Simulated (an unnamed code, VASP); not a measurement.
**One calculation of Nb2N, two programs**

```
Nb N
1.0
     3.11500    0.00000    0.00000
    -1.55750    2.69767    0.00000
     0.00000    0.00000   30.00000
Nb N
2 1
Direct
  0.33333 0.66667 0.53480
  0.66667 0.33333 0.46520
  0.00000 0.00000 0.50000
```

Alike in both runs: task single point; functional PBE; dispersion D3(BJ); k mesh 15 × 15 × 1; occupations gaussian, width 0.1 eV; no spin polarisation.

|  | VASP | unnamed code |
| --- | --- | --- |
| version | VASP 6.6.1 | unnamed code |
| potentials or method | VASP PAW PBE potentials, release 64 (Nb_sv, N), cutoff 520 eV | scalar-relativistic, plane waves, PAW |
| valence electrons in the cell | 31 | 31 |

|  | VASP | unnamed code | unnamed code less VASP |
| --- | --- | --- | --- |
| gap on the k mesh at the Fermi level (eV) | none | none | - |
| rms of the force components (eV/Å) | 1.070 | 1.080 | +0.0095 |

Atom by atom the forces differ by 0.009 eV/Å (rms over components). A gap of «none» marks a metal or a gap that the smearing closes.

How long it took:

- unnamed code: 7.5 s of wall time on 1 thread of an Arm Neoverse V2, started by `dft run input.yaml --threads 1 --pin off --max-ram 3072MiB --backend cpu --events-out ev --progress --plain --runs-dir out`.

Each run was timed once on a shared host, so it is rough. A run may also have computed things that aren't shown. The unnamed code was a development build.
